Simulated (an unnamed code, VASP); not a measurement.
CdF2 in VASP and in the unnamed code

```
Cd F
1.0
     0.00000    2.68258    2.68258
     2.68258    0.00000    2.68258
     2.68258    2.68258    0.00000
Cd F
1 2
Direct
  0.00000 0.00000 0.00000
  0.25000 0.25000 0.25000
  0.75000 0.75000 0.75000
```

Alike in both runs: task single point; functional PBE; k mesh 8 × 8 × 8; occupations fermi-dirac, width 0.02 eV; no spin polarisation.

|  | VASP | unnamed code |
| --- | --- | --- |
| version | VASP 6.6.1 | unnamed code |
| potentials or method | VASP PAW PBE potentials, release 64 (Cd, F) | plane waves, PAW |
| plane-wave cutoff (eV) | 520 | 420 |
| valence electrons in the cell | 26 | 34 |

The unnamed code gave:

| Item | Value |
| --- | --- |
| gap on the k mesh at the Fermi level (eV) | 3.15 |
| pressure (GPa) | 7.0 |

What did VASP give for the same quantities?

gap on the k mesh at the Fermi level (eV): 3.11; pressure (GPa): 7.8.

VASP's potentials hold 26 valence electrons a cell and the unnamed code's 34, so a difference there can come from the potentials and not from the codes.

Time and hardware:

- unnamed code: 2.5 s of wall time on 2 threads (processor not recorded), started by `dft run input.yaml --threads 2 --pin off --max-ram 2211MiB --backend cpu --events-out ev --progress --plain --runs-dir out`.

Each time is that of a single run on a host shared with other jobs, which can slow it. A run may also have computed things that aren't shown. The unnamed code was a development build. These times show the scale of the cost.
